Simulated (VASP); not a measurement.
# PbSO in VASP: single point with PBE

Aim: the single point of PbSO with PBE.

All numbers are computed with VASP 6.6.1; they aren't measurements. Logs are shortened: lines on timing, memory, paths and dates and some standing lists are left out, and cuts for length are marked.

## (1) The cell of the first run

The cell holds a slab with vacuum, 3 atoms: a = 3.480 Å, b = 3.480 Å, c = 29.781 Å, α = 90.00°, β = 90.00°, γ = 120.00°.

## (2) Single point, PBE, non-collinear spin, zero start, spin-orbit coupling

Input file INCAR:

```
ALGO = Normal
DIPOL = 0.5 0.5 0.302
EDIFF = 1E-6
ENCUT = 520
GGA = PE
GGA_COMPAT = False
IDIPOL = 3
ISIF = 2
ISMEAR = -1
LASPH = True
LCHARG = False
LDIPOL = True
LORBIT = 11
LORBMOM = True
LREAL = False
LSORBIT = True
LWAVE = False
MAGMOM = 0 0 0 0 0 0 0 0 0
NBANDS = 39
NELM = 150
PREC = Accurate
SIGMA = 0.02
```

Input file KPOINTS:

```
k-points
0
Gamma
  12 12 1
```

Input file POSCAR:

```
PbSO
1.0
    3.4797493297      0.0000000000      0.0000000000
   -1.7398746649      3.0135513183      0.0000000000
    0.0000000000      0.0000000000     29.7806836792
Pb O S
1 1 1
Direct
    0.3333333333      0.6666666667      0.3100114817
    0.6666666667      0.3333333333      0.3469553807
    0.6666666667      0.3333333333      0.2496610811
```

Potentials or basis: VASP PAW PBE potentials, release 64 (Pb_d, O, S).

Launch:

```bash
> cat potpaw_PBE.64/Pb_d/POTCAR potpaw_PBE.64/O/POTCAR potpaw_PBE.64/S/POTCAR > POTCAR
> mpirun -np 1 vasp_ncl > vasp.out
```

OUTCAR:

```text
EDIFF = 1E-6
   ENCUT = 520
   GGA = PE
   ISIF = 2
   ISMEAR = -1
   LASPH = True
   LORBIT = 11
   LREAL = False
   LSORBIT = True
   NELM = 150
   PREC = Accurate

 ion  position               nearest neighbor table
   1  0.333  0.667  0.310-   2 2.29   2 2.29   2 2.29   3 2.70   3 2.70   3 2.70
   2  0.667  0.333  0.347-   1 2.29   1 2.29   1 2.29
   3  0.667  0.333  0.250-   1 2.70   1 2.70   1 2.70

  LATTYP: Found a hexagonal cell.
 ALAT       =     3.4797493297
 C/A-ratio  =     8.5582841916

  Lattice vectors:

 A1 = (   3.4797493297,   0.0000000000,   0.0000000000)
 A2 = (  -1.7398746649,   3.0135513183,   0.0000000000)
 A3 = (   0.0000000000,   0.0000000000,  29.7806836792)

Analysis of symmetry for initial positions (statically):
=====================================================================
 Subroutine PRICEL returns:
 Original cell was already a primitive cell.

 Routine SETGRP: Setting up the symmetry group for a
 hexagonal supercell.

 Subroutine GETGRP returns: Found  6 space group operations
 (whereof  6 operations were pure point group operations)
 out of a pool of 24 trial point group operations.

The static configuration has the point symmetry C_3v.

Analysis of symmetry for dynamics (positions and initial velocities):
=====================================================================
 Subroutine PRICEL returns:
 Original cell was already a primitive cell.

 Routine SETGRP: Setting up the symmetry group for a
 hexagonal supercell.

 Subroutine GETGRP returns: Found  6 space group operations
 (whereof  6 operations were pure point group operations)
 out of a pool of 24 trial point group operations.

The dynamic configuration has the point symmetry C_3v.

Analysis of structural, dynamic, and magnetic symmetry:
=====================================================================
 Subroutine PRICEL returns:
 Original cell was already a primitive cell.

 Routine SETGRP: Setting up the symmetry group for a
 hexagonal supercell.

 Subroutine GETGRP returns: Found  6 space group operations
 (whereof  6 operations were pure point group operations)
 out of a pool of 24 trial point group operations.

The overall configuration has the point symmetry C_3v.

 Subroutine INISYM returns: Found  6 space group operations
 (whereof  6 operations are pure point group operations),
 and found     1 'primitive' translations

----------------------------------------------------------------------------------------

                                     Primitive cell

  volume of cell :     312.2923

[... 1165 lines left out ...]
    total drift:                               -0.000000      0.000000      0.000769

  FREE ENERGIE OF THE ION-ELECTRON SYSTEM (eV)
  ---------------------------------------------------
  free  energy   TOTEN  =       -13.0172397265 eV

  energy  without entropy=      -13.0160570444  energy(sigma->0) =      -13.01664839

 vacuum level on the upper side and lower side of the slab         2.412         1.779

 orbital moment (x)

 # of ion     p       d       tot
 ----------------------------------------
  1         0.000   0.000   0.000
  2         0.000   0.000   0.000
  3         0.000   0.000   0.000
 ----------------------------------------
            0.000   0.000   0.000

 orbital moment (y)

 # of ion     p       d       tot
 ----------------------------------------
  1        -0.000   0.000   0.000
  2         0.000   0.000   0.000
  3        -0.000   0.000  -0.000
 ----------------------------------------
            0.000   0.000   0.000

 orbital moment (z)

 # of ion     p       d       tot
 ----------------------------------------
  1         0.000   0.000   0.000
  2        -0.000   0.000  -0.000
  3         0.000   0.000   0.000
 ----------------------------------------
           -0.000   0.000  -0.000

 Spin-Orbit-Coupling matrix elements

 Ion:    1  E_soc:     -0.8132802
 l=   1
     0.0000000    -0.0693180    -0.0699018
    -0.0693180     0.0000000    -0.0693180
    -0.0699018    -0.0693180     0.0000000
 l=   2
     0.0000000    -0.0131116     0.0000000    -0.0131116    -0.0539923
    -0.0131116     0.0000000    -0.0393344    -0.0129946    -0.0131116
     0.0000000    -0.0393344     0.0000000    -0.0393344     0.0000000
    -0.0131116    -0.0129946    -0.0393344     0.0000000    -0.0131116
    -0.0539923    -0.0131116     0.0000000    -0.0131116     0.0000000
 l=   3
     0.0000000     0.0000000     0.0000000     0.0000000     0.0000000     0.0000000     0.0000000
     0.0000000     0.0000000     0.0000000     0.0000000     0.0000000     0.0000000     0.0000000
     0.0000000     0.0000000     0.0000000     0.0000000     0.0000000     0.0000000     0.0000000
     0.0000000     0.0000000     0.0000000     0.0000000     0.0000000     0.0000000     0.0000000
[... 29 lines left out ...]
 l=   2
     0.0000000     0.0000000     0.0000000     0.0000000     0.0000000
     0.0000000     0.0000000     0.0000000     0.0000000     0.0000000
     0.0000000     0.0000000     0.0000000     0.0000000     0.0000000
     0.0000000     0.0000000     0.0000000     0.0000000     0.0000000
     0.0000000     0.0000000     0.0000000     0.0000000     0.0000000
 l=   3
     0.0000000     0.0000000     0.0000000     0.0000000     0.0000000     0.0000000     0.0000000
     0.0000000     0.0000000     0.0000000     0.0000000     0.0000000     0.0000000     0.0000000
     0.0000000     0.0000000     0.0000000     0.0000000     0.0000000     0.0000000     0.0000000
     0.0000000     0.0000000     0.0000000     0.0000000     0.0000000     0.0000000     0.0000000
     0.0000000     0.0000000     0.0000000     0.0000000     0.0000000     0.0000000     0.0000000
     0.0000000     0.0000000     0.0000000     0.0000000     0.0000000     0.0000000     0.0000000
     0.0000000     0.0000000     0.0000000     0.0000000     0.0000000     0.0000000     0.0000000

 total charge

# of ion       s       p       d       tot
------------------------------------------
    1        1.177   0.759   9.929  11.864
    2        1.597   3.281   0.000   4.878
    3        1.388   2.257   0.000   3.645
--------------------------------------------------
tot          4.162   6.297   9.929  20.387

 magnetization (x)

# of ion       s       p       d       tot
------------------------------------------
    1        0.000   0.000   0.000   0.000
    2        0.000   0.000   0.000   0.000
    3       -0.000   0.000   0.000   0.000
--------------------------------------------------
tot         -0.000   0.000   0.000   0.000

 magnetization (y)

# of ion       s       p       d       tot
------------------------------------------
    1        0.000   0.000   0.000   0.000
    2        0.000   0.000   0.000   0.000
    3        0.000   0.000   0.000   0.000
--------------------------------------------------
tot          0.000   0.000   0.000   0.000

 magnetization (z)

# of ion       s       p       d       tot
------------------------------------------
    1        0.000  -0.000   0.000  -0.000
    2        0.000   0.000   0.000   0.000
    3        0.000   0.000   0.000   0.000
--------------------------------------------------
tot          0.000   0.000   0.000   0.000
```

Wall time 35 min (1 thread of Oxide Virtual Turin-like, shared host); peak memory 1.3 GiB.

Results:

```
Free energy                                           : -13.0172 eV
Largest force                                         : 0.370 eV/Å
Net moment                                            : 0.00 μB per cell
Valence electrons inside the program's atomic spheres : Pb 11.86; O 4.88; S 3.65
```

Forces on the atoms (eV/Å):
```
Pb   0.000  0.000 -0.070
O    0.000  0.000  0.370
S    0.000  0.000 -0.300
```

Moments on the atoms (μB; x, y, z):
```
Pb  0.00 0.00 0.00
O   0.00 0.00 0.00
S   0.00 0.00 0.00
```
